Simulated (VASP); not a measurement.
# ZnO in VASP: notebook

Runs on ZnO. Level: PBE+D3(BJ). Tasks: single point.

Program: VASP 6.6.1. These are calculated values, not measurements. Logs are shortened: lines on timing, memory, paths and dates and some standing lists are left out, and cuts for length are marked.

**1. The cell of the first run**

The cell holds a slab with vacuum, 4 atoms: a = 3.272 Å, b = 3.272 Å, c = 17.500 Å, α = 90.00°, β = 90.00°, γ = 120.00°.

**2. Single point, PBE+D3(BJ)**

Contents of INCAR:

```
SYSTEM = ZnO
PREC = Accurate
ENCUT = 520
EDIFF = 1E-6
ISMEAR = -5
SIGMA = 0.05
LREAL = .False.
LASPH = .True.
NELM = 120
ALGO = Normal
ISIF = 2
LWAVE = .False.
LCHARG = .False.
LDIPOL = .True.
IDIPOL = 3
DIPOL = 0.5 0.5 0.377
GGA = PE
IVDW = 12
NBANDS = 26
GGA_COMPAT = .False.
NELMDL = -8
```

Contents of KPOINTS:

```
regular mesh
0
Gamma
  9 9 1
  0 0 0
```

Contents of POSCAR:

```
ZnO
1.0
    3.2718507653      0.0000000000      0.0000000000
   -1.6359253827      2.8335058801      0.0000000000
    0.0000000000      0.0000000000     17.5000000000
Zn O
2 2
Direct
    0.3333333333      0.6666666667      0.2571428571
    0.3333333333      1.1666666667      0.4971428571
    0.6666666667      0.3333333333      0.2571428571
    0.0000000000      1.5000000000      0.4971428571
```

Potentials or basis: VASP PAW PBE potentials, release 64 (Zn, O).

On the command line:

```console
cat potpaw_PBE.64/Zn/POTCAR potpaw_PBE.64/O/POTCAR > POTCAR
mpirun -np 1 vasp_std > vasp.out
```

OUTCAR:

```text
SYSTEM = ZnO
   PREC = Accurate
   ENCUT = 520
   EDIFF = 1E-6
   ISMEAR = -5
   LREAL = .False.
   LASPH = .True.
   NELM = 120
   ISIF = 2
   GGA = PE
   IVDW = 12
   NELMDL = -8
 IVDW          = 12

 ion  position               nearest neighbor table
   1  0.333  0.667  0.257-   3 1.89   3 1.89   3 1.89
   2  0.333  0.167  0.497-   4 1.89   4 1.89   4 1.89
   3  0.667  0.333  0.257-   1 1.89   1 1.89   1 1.89
   4  0.000  0.500  0.497-   2 1.89   2 1.89   2 1.89

  LATTYP: Found a hexagonal cell.
 ALAT       =     3.2718507653
 C/A-ratio  =     5.3486547081

  Lattice vectors:

 A1 = (   3.2718507653,   0.0000000000,   0.0000000000)
 A2 = (  -1.6359253827,   2.8335058801,   0.0000000000)
 A3 = (   0.0000000000,   0.0000000000,  17.5000000000)

Analysis of symmetry for initial positions (statically):
=====================================================================
 Subroutine PRICEL returns:
 Original cell was already a primitive cell.

 Routine SETGRP: Setting up the symmetry group for a
 hexagonal supercell.

 Subroutine GETGRP returns: Found  4 space group operations
 (whereof  2 operations were pure point group operations)
 out of a pool of 24 trial point group operations.

The static configuration has the point symmetry C_1h.
 The point group associated with its full space group is C_2h.

Analysis of symmetry for dynamics (positions and initial velocities):
=====================================================================
 Subroutine PRICEL returns:
 Original cell was already a primitive cell.

 Routine SETGRP: Setting up the symmetry group for a
 hexagonal supercell.

 Subroutine GETGRP returns: Found  4 space group operations
 (whereof  2 operations were pure point group operations)
 out of a pool of 24 trial point group operations.

The dynamic configuration has the point symmetry C_1h.
 The point group associated with its full space group is C_2h.

 Subroutine INISYM returns: Found  4 space group operations
 (whereof  2 operations are pure point group operations),
 and found     1 'primitive' translations

----------------------------------------------------------------------------------------

                                     Primitive cell

  volume of cell :     162.2391

[... 95 lines left out ...]
   EDIFFG = 0.1E-04   stopping-criterion for IOM
   NSW    =      0    number of steps for IOM
   IBRION =     -1    ionic relax: 0-MD 1-quasi-New 2-CG
   NFREE  =      0    steps in history (QN), initial steepest desc. (CG)
   ISIF   =      2    stress and relaxation
   ISYM   =      2    0-nonsym 1-usesym 2-fastsym
   POTIM  = 0.5000    time-step for ionic-motion
   TEBEG  =    0.0;   TEEND  =   0.0 temperature during run
   PSTRESS=    0.0 pullay stress
   NELECT =      36.0000    total number of electrons
   NUPDOWN=      -1.0000    fix difference up-down
   EMIN   =  10.00;   EMAX   =-10.00  energy-range for DOS
   EFERMI =   0.00;   METHOD = LEGACY
   ISMEAR =    -5;   SIGMA  =   0.05  broadening in eV -4-tet -1-fermi 0-gaus
   EFERMI_NEDOS =   21; number of points for ismear=-14 and -15
   IALGO  =     38    algorithm
   IMIX   =      4    mixing-type and parameters
     AMIX     =   0.40;   BMIX     =  1.00
     AMIX_MAG =   1.60;   BMIX_MAG =  1.00
  volume/ion in A,a.u.               =      40.56       273.71
  Fermi-wavevector in a.u.,A,eV,Ry     =   0.991114  1.872935 13.365108  0.982308
  Thomas-Fermi vector in A             =   2.122833
   LORBIT       =      0    0 simple, 1 ext, 2 COOP (PROOUT), +10 PAW based schemes
   GGA     = PE    functional components
   LHFCALC =     F    Hartree Fock is set to
   AEXX    =    0.0000 exact exchange contribution
   IVDW    =    12    specifies the selected vdW correction
   LEPSILON=     F    determine dielectric tensor
   LRPA    =     F    only Hartree local field effects (RPA)
 non-spin polarized calculation
 Fermi weights with tetrahedron method with Bloechl corrections
  energy-cutoff  :      520.00
  volume of cell :      162.24
 maximum number of plane-waves:      4400
   NGX = 13   NGY = 13   NGZ = 65

 number of electron      36.0000051 magnetization

 dipolmoment           0.000000      0.000000     -0.000003 electrons x Angstroem

 Free energy of the ion-electron system (eV)
  ---------------------------------------------------
  ext. energy  EPLUGINS =         0.00000000
  ---------------------------------------------------
  free energy    TOTEN  =       -16.96645668 eV

  energy without entropy =      -16.96645668  energy(sigma->0) =      -16.96645668

 E-fermi :  -3.3044     XC(G=0):  -4.2143

 val. band max:       -3.3185857785   @ k =   0.0000   0.0000   0.0000
 cond. band min:      -1.9661424191   @ k =   0.0000   0.0000   0.0000
 fundamental gap:      1.3524433594
 Fermi energy:        -3.3044268400

 k-point     1 :       0.0000    0.0000    0.0000
  band No.  band energies     occupation
      1     -20.8609      2.00000
      2     -20.8509      2.00000
      3      -9.4937      2.00000
      4      -9.4933      2.00000
      5      -9.4928      2.00000
      6      -9.4924      2.00000
[... 685 lines left out ...]
     25       6.1712      0.00000
     26       6.4491      0.00000

 [... further k-points ...]

------------------------ aborting loop because EDIFF is reached ----------------------------------------

 vacuum level on the upper side and lower side of the slab       (xc-potential included)        -0.145        -0.142

 Edisp (eV)   -0.41539

 E8    (eV) :    -0.1605

  FORCE on cell =-STRESS in cart. coord.  units (eV):
  Direction    XX          YY          ZZ          XY          YZ          ZX
  --------------------------------------------------------------------------------------
  -------------------------------------------------------------------------------------
  Total       0.39653     0.40512    -0.38336    -0.00744     0.02959     0.05125
  in kB       3.91587     4.00073    -3.78584    -0.07350     0.29220     0.50610
  external pressure =        1.38 kB  Pullay stress =        0.00 kB

 VOLUME and BASIS-vectors are now :
 -----------------------------------------------------------------------------
  energy-cutoff  :      520.00
  volume of cell :      162.24
      direct lattice vectors                 reciprocal lattice vectors
     3.271850765  0.000000000  0.000000000     0.305637412  0.176459842  0.000000000
    -1.635925383  2.833505880  0.000000000     0.000000000  0.352919684  0.000000000
     0.000000000  0.000000000 17.500000000     0.000000000  0.000000000  0.057142857

 POSITION                                       TOTAL-FORCE (eV/Angst)
 -----------------------------------------------------------------------------------
     -0.00000      1.88900      4.50000        -0.002989     -0.001726      0.070697
      0.81796      0.47225      8.70000         0.002989      0.001726     -0.070697
      1.63593      0.94450      4.50000        -0.009216     -0.005321      0.009312
     -0.81796      1.41675      8.70000         0.009216      0.005321     -0.009312
 -----------------------------------------------------------------------------------
    total drift:                                0.000000      0.000001     -0.000090

  FREE ENERGIE OF THE ION-ELECTRON SYSTEM (eV)
  ---------------------------------------------------
  free  energy   TOTEN  =       -17.3818482427 eV

  energy  without entropy=      -17.3818482427  energy(sigma->0) =      -17.38184824

 vacuum level on the upper side and lower side of the slab         1.750         1.754
```

OSZICAR:

```text
N       E                     dE             d eps       ncg     rms          rms(c)
DAV:   1     0.285361399612E+03    0.28536E+03   -0.16589E+04  1300   0.134E+03
DAV:   2     0.227373731443E+02   -0.26262E+03   -0.24970E+03  1516   0.323E+02
DAV:   3    -0.199982734810E+02   -0.42736E+02   -0.42338E+02  1472   0.134E+02
[... 16 lines left out ...]
DAV:  20    -0.169663552089E+02   -0.14133E-03   -0.23394E-05  1410   0.362E-02    0.734E-03
DAV:  21    -0.169664366910E+02   -0.81482E-04   -0.59192E-06  1124   0.231E-02    0.337E-03
DAV:  22    -0.169664534014E+02   -0.16710E-04   -0.22309E-06  1208   0.131E-02    0.495E-04
DAV:  23    -0.169664560543E+02   -0.26529E-05   -0.18652E-07  1050   0.326E-03    0.467E-04
DAV:  24    -0.169664566834E+02   -0.62910E-06   -0.45873E-08  1004   0.191E-03
   1 F= -.17381848E+02 E0= -.17381848E+02  d E =0.000000E+00
```

Wall time 3.7 min (1 thread of Intel Xeon 8259CL, shared host); peak memory 0.33 GiB.

Results:

```
Free energy                : -17.3818 eV
Largest force              : 0.071 eV/Å
Band gap on the k mesh     : 1.35 eV
Dispersion energy per atom : -0.104 eV
```

Forces in eV/Å, atoms in the order of the input:
```
Zn  -0.003 -0.002  0.071
Zn   0.003  0.002 -0.071
O   -0.009 -0.005  0.009
O    0.009  0.005 -0.009
```

**3. Single point, PBE+D3(BJ)**

Contents of INCAR:

```
PREC = Accurate
ENCUT = 520
EDIFF = 1E-6
ISMEAR = 1
SIGMA = 0.05
LREAL = F
LASPH = T
NELM = 120
ALGO = Normal
ISIF = 2
LWAVE = F
LCHARG = F
LDIPOL = T
IDIPOL = 3
DIPOL = 0.5 0.5 0.377
GGA = PE
IVDW = 12
NBANDS = 26
GGA_COMPAT = F
NELMDL = -8
```

Contents of KPOINTS:

```
Automatic mesh
0
Gamma
  9 9 1
```

Contents of POSCAR:

```
ZnO
1.0
    3.2718507653      0.0000000000      0.0000000000
   -1.6359253827      2.8335058801      0.0000000000
    0.0000000000      0.0000000000     17.5000000000
Zn O
2 2
Direct
    0.3333333333      0.6666666667      0.2571428571
    0.6666666667      0.8333333333      0.4971428571
    0.6666666667      0.3333333333      0.2571428571
    0.3333333333      1.1666666667      0.4971428571
```

Potentials or basis: VASP PAW PBE potentials, release 64 (Zn, O).

On the command line:

```console
cat potpaw_PBE.64/Zn/POTCAR potpaw_PBE.64/O/POTCAR > POTCAR
mpirun -np 1 vasp_std > vasp.out
```

Run time: 3.6 min. Hardware: 1 thread of Intel Xeon 8259CL, shared host; peak memory 0.32 GiB.

Results (log left out):

| Quantity | Value |
| --- | --- |
| Free energy | -17.3770 eV |
| Largest force | 0.065 eV/Å |
| Band gap on the k mesh | 1.35 eV |
| Dispersion energy per atom | -0.104 eV |

Forces on the atoms (eV/Å):
```
Zn  -0.003 -0.002  0.065
Zn   0.003  0.002 -0.065
O    0.005  0.003  0.005
O   -0.005 -0.003 -0.005
```

Levels at points of the mesh, in eV from the valence-band top:
```
           k point  band 15  band 16  band 17  band 18  band 19  band 20  band 21  band 22
(0.00, 0.00, 0.00)     0.00     0.00     0.00     0.00     1.35     2.10     4.46     5.13
```
